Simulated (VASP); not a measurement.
A run of VASP 6.6.1 is set up as follows.

INCAR

```
PREC = Accurate
ENCUT = 520
EDIFF = 1E-7
ISMEAR = 0
SIGMA = 0.1
LREAL = False
LASPH = True
NELM = 100
ALGO = Normal
ISIF = 2
LWAVE = False
LCHARG = False
GGA = PE
NBANDS = 16
```

KPOINTS

```
Automatic mesh
0
Gamma
  18 18 18
```

POSCAR

```
AgO
1.0
    0.0000000000      2.5231084557      2.5231084557
    2.5231084557      0.0000000000      2.5231084557
    2.5231084557      2.5231084557      0.0000000000
Ag O
1 1
Direct
    0.0000000000      0.0000000000      0.0000000000
    0.7500000000      0.7500000000      0.7500000000
```

Potentials or basis: VASP PAW PBE potentials, release 64 (Ag, O).

The run is started by

```bash
$ cat potpaw_PBE.64/Ag/POTCAR potpaw_PBE.64/O/POTCAR > POTCAR
$ mpirun -np 1 vasp_std > vasp.out
```

**Question.** Predict the band gap on the k mesh.

**Answer.** Zero (an odd number of electrons rules out a gap without spin polarisation).

**Question.** What does it give for the pressure?

**Answer.** -0.1 GPa.

Caveat: an odd number of electrons without spin polarisation forces a metal; a magnetic or distorted state may lie lower.

Run time: the PBE single point behind this (2 atoms in its input) took 65 s (wall time) on one MPI rank of AMD EPYC 9R45 (Zen 5). The host was shared with other jobs, which can slow a run.
